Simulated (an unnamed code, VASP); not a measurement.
# Two plane-wave programs on Al4Cu

File INCAR:

```
ALGO = Normal
EDIFF = 1E-6
ENCUT = 520
GGA = PE
ISIF = 2
ISMEAR = 0
LASPH = T
LCHARG = T
LELF = T
LREAL = F
LVHAR = T
LWAVE = F
NBANDS = 20
NELM = 60
PREC = Accurate
SIGMA = 0.1
```

The input KPOINTS:

```
k-points
0
Gamma
  4 4 4
```

POSCAR

```
Al4Cu
1.0
    0.0000000000      4.1679854900      4.1679854900
    4.1679854900      0.0000000000      4.1679854900
    4.1679854900      4.1679854900      0.0000000000
Al Cu
4 1
Direct
    0.6724448000      0.6724448000      0.6724448000
    0.6724448000      0.6724448000      0.9826656000
    0.6724448000      0.9826656000      0.6724448000
    0.9826656000      0.6724448000      0.6724448000
    0.2500000000      0.2500000000      0.2500000000
```

Input for the unnamed code:

```yaml
crystal:
  lattice:
    - [0.0, 4.16798549, 4.16798549]
    - [4.16798549, 0.0, 4.16798549]
    - [4.16798549, 4.16798549, 0.0]
  atoms:
    - { symbol: Al, position: [0.6724448, 0.6724448, 0.6724448] }
    - { symbol: Al, position: [0.6724448, 0.6724448, 0.9826656] }
    - { symbol: Al, position: [0.6724448, 0.9826656, 0.6724448] }
    - { symbol: Al, position: [0.9826656, 0.6724448, 0.6724448] }
    - { symbol: Cu, position: [0.25, 0.25, 0.25] }
basis:
  ecutwfc: 420
kpoints:
  mp_grid: { grid: [4, 4, 4] }
hamiltonian:
  xc: pbe
scf:
  occupations: { method: gaussian, width: 0.1 }
  lower_state_search: "off"
output:
  forces: true
  stress: true
  eigenvalues: true
```

Alike in both runs: task single point; functional PBE; k mesh 4 × 4 × 4; occupations gaussian, width 0.1 eV; no spin polarisation.

```csv
,VASP,unnamed code
version,VASP 6.6.1,unnamed code
potentials or method,"VASP PAW PBE potentials, release 64 (Al, Cu)","scalar-relativistic, plane waves, PAW"
plane-wave cutoff (eV),520,420
valence electrons in the cell,23,31
```

|  | VASP | unnamed code | unnamed code less VASP |
| --- | --- | --- | --- |
| gap on the k mesh at the Fermi level (eV) | none | none | - |
| rms of the force components (eV/Å) | 15.891 | 15.914 | +0.0229 |

Atom by atom the forces differ by 0.023 eV/Å (rms over components). A gap of «none» marks a metal or a gap that the smearing closes. VASP's potentials hold 23 valence electrons a cell and the unnamed code's 31, so a difference there can come from the potentials and not from the codes.

How long it took:

|  | unnamed code | VASP |
| --- | --- | --- |
| wall time | 3.7 s | not given |
| run on | 1 thread | 1 core |
| processor | Arm Neoverse V2 | Intel Xeon 8259CL |
| launch command | `dft run input.yaml --threads 1 --pin off --max-ram 2560MiB --backend cpu --events-out ev --progress --plain --runs-dir out` | `mpirun -np 1 vasp_std > vasp.out` |

Each run was timed once on a host shared with other jobs, which can slow it. A run may also have computed things that aren't shown. The unnamed code was a development build. These times show the scale of the cost.
